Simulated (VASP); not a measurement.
# NbFe2N3 (Amm2) in VASP: further runs, part 2 of 2

VASP 6.6.1.

## Step 3: Single point, PBE

This run uses another cell than the first one, of 13.45 Å³/atom, 1.009 times its volume.

Contents of INCAR:

```
PREC = Accurate
ENCUT = 520
EDIFF = 1E-6
ISMEAR = 0
SIGMA = 0.1
LREAL = False
LASPH = True
NELM = 100
ALGO = Normal
ISIF = 2
LWAVE = False
LCHARG = False
GGA = PE
NBANDS = 31
```

Contents of KPOINTS:

```
regular mesh
0
Gamma
  6 4 4
```

Contents of POSCAR:

```
NbFe2N3
1.0
    2.8693076567      0.0000000000      0.0000000000
    0.0000000000      4.2139347317      3.3372280816
    0.0000000000     -4.2139347317      3.3372280816
Nb Fe N
1 2 3
Direct
    0.5000000000      0.2243904966      0.2243904966
    0.0000000000      0.2594936073      0.6660825375
    0.0000000000      0.6660825375      0.2594936073
    0.0000000000      0.4815193848      0.4815193848
    0.0000000000      0.3706111293      0.9968720500
    0.0000000000      0.9968720500      0.3706111293
```

Potentials or basis: VASP PAW PBE potentials, release 64 (Nb_sv, Fe, N).

Run with:

```console
$ cat potpaw_PBE.64/Nb_sv/POTCAR potpaw_PBE.64/Fe/POTCAR potpaw_PBE.64/N/POTCAR > POTCAR
$ mpirun -np 1 vasp_std > vasp.out
```

OUTCAR:

```text
PREC = Accurate
   ENCUT = 520
   EDIFF = 1E-6
   ISMEAR = 0
   LREAL = False
   LASPH = True
   NELM = 100
   ISIF = 2
   GGA = PE

 ion  position               nearest neighbor table
   1  0.500  0.224  0.224-   5 2.15   6 2.15   5 2.15   6 2.15   4 2.24   4 2.24   3 2.74   3 2.74
                             2 2.74   2 2.74
   2  0.000  0.259  0.666-   4 1.72   5 1.74   6 1.87   1 2.74   1 2.74
   3  0.000  0.666  0.259-   4 1.72   6 1.74   5 1.87   1 2.74   1 2.74
   4  0.000  0.482  0.482-   2 1.72   3 1.72   1 2.24   1 2.24
   5  0.000  0.371  0.997-   2 1.74   3 1.87   1 2.15   1 2.15
[... 1027 lines left out ...]
  Total        0.1609436      1.0673716      1.2203184      0.0000000      0.0000000      0.0000000
  in kB        3.1952396     21.1907065     24.2271848      0.0000000      0.0000000      0.0000000
  external PRESSURE =      16.2043770 kB  Pullay stress =       0.0000000 kB

 VOLUME and BASIS-vectors are now :
 -----------------------------------------------------------------------------
  energy-cutoff  :      520.00
  volume of cell :       80.70
      direct lattice vectors                 reciprocal lattice vectors
     2.869307657  0.000000000  0.000000000     0.348516130  0.000000000  0.000000000
     0.000000000  4.213934732  3.337228082     0.000000000  0.118653950  0.149824941
     0.000000000 -4.213934732  3.337228082     0.000000000 -0.118653950  0.149824941

 POSITION                                       TOTAL-FORCE (eV/Angst)
 -----------------------------------------------------------------------------------
      1.43465      0.00000      1.49768         0.000000      0.000000     -0.128194
      0.00000     -1.71334      3.08886         0.000000     -0.331672     -0.047648
      0.00000      1.71334      3.08886         0.000000      0.331672     -0.047648
      0.00000      0.00000      3.21388         0.000000      0.000000      0.086787
      0.00000     -2.63902      4.56360         0.000000     -0.084709      0.068352
      0.00000      2.63902      4.56360         0.000000      0.084709      0.068352
 -----------------------------------------------------------------------------------
    total drift:                                0.000000      0.000000     -0.001169

  FREE ENERGIE OF THE ION-ELECTRON SYSTEM (eV)
  ---------------------------------------------------
  free  energy   TOTEN  =       -51.5421151658 eV

  energy  without entropy=      -51.5124354125  energy(sigma->0) =      -51.52727529
```

OSZICAR:

```text
N       E                     dE             d eps       ncg     rms          rms(c)
DAV:   1     0.509590737811E+03    0.50959E+03   -0.20907E+04  1736   0.155E+03
DAV:   2     0.128818320398E+02   -0.49671E+03   -0.46426E+03  1848   0.458E+02
DAV:   3    -0.611676548302E+02   -0.74049E+02   -0.69929E+02  2892   0.179E+02
DAV:   4    -0.653820071989E+02   -0.42144E+01   -0.41183E+01  2628   0.420E+01
DAV:   5    -0.656184917579E+02   -0.23648E+00   -0.23573E+00  2959   0.851E+00    0.392E+01
DAV:   6    -0.825740290350E+02   -0.16956E+02   -0.22742E+02  2476   0.167E+02    0.648E+01
DAV:   7    -0.508791588410E+02    0.31695E+02   -0.10337E+02  2377   0.147E+02    0.847E+00
DAV:   8    -0.517016000941E+02   -0.82244E+00   -0.13819E+01  2191   0.220E+01    0.381E+00
DAV:   9    -0.515943418872E+02    0.10726E+00   -0.12002E+00  2913   0.964E+00    0.306E+00
DAV:  10    -0.515429701791E+02    0.51372E-01   -0.23512E-01  2744   0.657E+00    0.125E+00
DAV:  11    -0.515412635676E+02    0.17066E-02   -0.37140E-02  2900   0.200E+00    0.440E-01
DAV:  12    -0.515416893479E+02   -0.42578E-03   -0.42071E-03  2314   0.592E-01    0.167E-01
DAV:  13    -0.515419201049E+02   -0.23076E-03   -0.11813E-03  2888   0.382E-01    0.118E-01
DAV:  14    -0.515420766741E+02   -0.15657E-03   -0.40094E-04  2557   0.223E-01    0.374E-02
DAV:  15    -0.515421054201E+02   -0.28746E-04   -0.81111E-05  2443   0.848E-02    0.185E-02
DAV:  16    -0.515421129104E+02   -0.74902E-05   -0.21847E-05  2700   0.287E-02    0.660E-03
DAV:  17    -0.515421149505E+02   -0.20401E-05   -0.26760E-06  1818   0.130E-02    0.369E-03
DAV:  18    -0.515421151658E+02   -0.21531E-06   -0.47291E-07  1403   0.708E-03
   1 F= -.51542115E+02 E0= -.51527275E+02  d E =-.296798E-01
```

Wall time 32 s (1 thread of Intel Xeon 6975P-C (Granite Rapids), shared host); peak memory 0.22 GiB.

Results:

* Free energy: -51.5421 eV
* Pressure: 1.6 GPa
* Largest force: 0.335 eV/Å
* Band gap on the k mesh: zero (band 22 reaches 5.10 eV, above the bottom of band 23 at 4.43 eV)

Forces in eV/Å, atoms in the order of the input:
```
Nb   0.000  0.000 -0.128
Fe   0.000 -0.332 -0.048
Fe   0.000  0.332 -0.048
N    0.000  0.000  0.087
N    0.000 -0.085  0.068
N    0.000  0.085  0.068
```

Stress tensor (GPa, compression positive):
```
0.32 0.00 0.00
0.00 2.12 0.00
0.00 0.00 2.42
```

Caveat: the k points lie up to 0.36 Å⁻¹ apart; the run has no spin polarisation. Spin polarisation is off, so any magnetic state and its effect on volume and gap are missing.

## Step 4: Relaxation of cell and atoms, PBE

This run uses another cell than the first one, of 13.45 Å³/atom, 1.009 times its volume.

Contents of INCAR:

```
  PREC = Accurate
  ENCUT = 600
  EDIFF = 1E-7
  ISMEAR = 0
  SIGMA = 0.1
  LREAL = False
  LASPH = True
  NELM = 60
  ALGO = Normal
  ISIF = 3
  LWAVE = False
  LCHARG = False
  GGA = PE
  IBRION = 2
  NSW = 90
  EDIFFG = -0.04
```

Contents of KPOINTS:

```
Automatic mesh
0
Gamma
  6 4 4
```

POSCAR is that of step 3.

Run with:

```console
$ cat potpaw_PBE.64/Nb_sv/POTCAR potpaw_PBE.64/Fe/POTCAR potpaw_PBE.64/N/POTCAR > POTCAR
$ mpirun -np 1 vasp_std > vasp.out
```

Wall time 9.5 min (1 thread of Intel Xeon 6975P-C (Granite Rapids), shared host); peak memory 0.28 GiB.

The run converged. Its results:

| Item | Value |
| --- | --- |
| Free energy | -51.5668 eV |
| Relaxed volume | 13.38 Å³/atom |
| Relaxed cell | a = 2.857 Å, b = 5.341 Å, c = 5.341 Å, α = 99.80°, β = 90.00°, γ = 90.00° |
| Space group after relaxing (to 0.05 Å) | Amm2 (No. 38) |
| Energy gained by relaxing | 3.5 meV/atom |
| Ionic steps | 24 |
| Pressure after relaxing | 0.0 GPa |
| Largest force after relaxing | 0.040 eV/Å |
| Band gap on the k mesh | zero (band 22 reaches 5.04 eV, above the bottom of band 23 at 4.38 eV) |

Forces in eV/Å, atoms in the order of the input:
```
Nb   0.000  0.000  0.004
Fe   0.000  0.000  0.000
Fe   0.000  0.000  0.000
N    0.000  0.000 -0.040
N    0.000  0.003  0.018
N    0.000 -0.003  0.018
```

Stress tensor (GPa, compression positive):
```
-0.01  0.00  0.00
 0.00  0.08  0.00
 0.00  0.00 -0.14
```

The path:
| step | energy change (eV) | largest force (eV/Å) | pressure (GPa) | volume (Å³) |
| --- | --- | --- | --- | --- |
| 1 | 0.0000 | 0.3355 | 1.52 | 80.70 |
| 2 | 0.0099 | 0.4087 | -3.20 | 82.20 |
| 3 | -0.0061 | 0.0823 | -0.34 | 81.26 |
| 4 | -0.0083 | 0.0779 | -0.04 | 81.12 |
| 5 | -0.0087 | 0.1238 | 0.16 | 81.03 |
| 6 | -0.0102 | 0.0862 | 0.16 | 81.03 |
| 7 | -0.0108 | 0.1334 | 0.16 | 81.03 |
| 8 | -0.0121 | 0.1147 | 0.05 | 81.10 |
| 9 | -0.0131 | 0.0979 | -0.07 | 81.17 |
| 10 | -0.0135 | 0.1128 | -0.31 | 81.31 |
| 11 | -0.0136 | 0.0943 | -0.25 | 81.28 |
| 12 | -0.0145 | 0.0900 | -0.12 | 81.17 |
| 13 | -0.0164 | 0.0762 | 0.27 | 80.83 |
| 14 | -0.0167 | 0.0976 | 1.03 | 80.17 |
| 15 | -0.0171 | 0.0802 | 0.72 | 80.45 |
| 16 | -0.0176 | 0.0725 | 0.62 | 80.44 |
| 17 | -0.0187 | 0.0663 | 0.30 | 80.44 |
| 18 | -0.0192 | 0.1260 | -0.33 | 80.43 |
| 19 | -0.0193 | 0.1025 | -0.15 | 80.43 |
| 20 | -0.0197 | 0.0946 | -0.11 | 80.40 |
| 21 | -0.0202 | 0.0755 | 0.01 | 80.33 |
| 22 | -0.0202 | 0.0716 | 0.03 | 80.31 |
| 23 | -0.0204 | 0.0635 | 0.02 | 80.31 |
| 24 | -0.0207 | 0.0400 | -0.02 | 80.31 |

Final structure:
```
CELL_PARAMETERS angstrom
2.85669 0.00000 0.00000
0.00000 4.08579 3.44032
0.00000 -4.08579 3.44032
ATOMIC_POSITIONS crystal
Nb 0.50000 0.22680 0.22680
Fe 0.00000 0.24974 0.67212
Fe 0.00000 0.67212 0.24974
N 0.00000 0.47551 0.47551
N 0.00000 0.38103 0.99378
N 0.00000 0.99378 0.38103
```

Levels at points of the mesh, in eV from the Fermi level:
```tsv
k point	band 19	band 20	band 21	band 22	band 23	band 24	band 25	band 26
(0.00, 0.00, 0.00)	-1.13	-0.72	-0.64	-0.63	-0.34	0.51	0.81	1.73
(0.50, 0.00, 0.00)	-1.02	-0.99	-0.46	0.22	0.91	1.28	1.68	1.97
(0.00, 0.50, 0.00)	-1.11	-0.96	-0.63	-0.17	-0.01	0.71	0.74	0.84
(0.50, 0.50, 0.00)	-0.53	-0.20	0.00	0.07	0.72	1.06	1.40	1.54
(0.00, 0.50, 0.50)	-1.43	-1.42	-1.15	-0.42	-0.30	0.33	1.73	1.73
(0.50, 0.50, 0.50)	-0.43	-0.43	-0.29	0.30	0.61	0.97	1.63	2.09
```

Caveat: the k points lie up to 0.37 Å⁻¹ apart in the final cell; the run has no spin polarisation.

## Step 5: Summary

```csv
task,cell,cutoff (eV),gap on the mesh (eV),pressure (GPa),largest force (eV/Å)
single point,"a = 2.857, b = 5.334, c = 5.334 Å, angles 100.2, 90.0, 90.0°, 6 atoms",520,none,1.0,0.21
single point,"a = 2.869, b = 5.375, c = 5.375 Å, angles 103.2, 90.0, 90.0°, 6 atoms",520,none,1.6,0.34
relaxation of cell and atoms,"relaxed from a = 2.869, b = 5.375, c = 5.375 Å, angles 103.2, 90.0, 90.0°, 6 atoms",600,none,0.0,0.04
```

Alike in all rows: level PBE; potentials or basis VASP PAW PBE potentials, release 64 (Nb_sv, Fe, N); no spin polarisation; k mesh 6 × 4 × 4; smearing gaussian 0.1 eV.

Caveats: all runs use coarse meshes; the run has no spin polarisation.

Absolute energies hang on the potentials; compare differences alone.
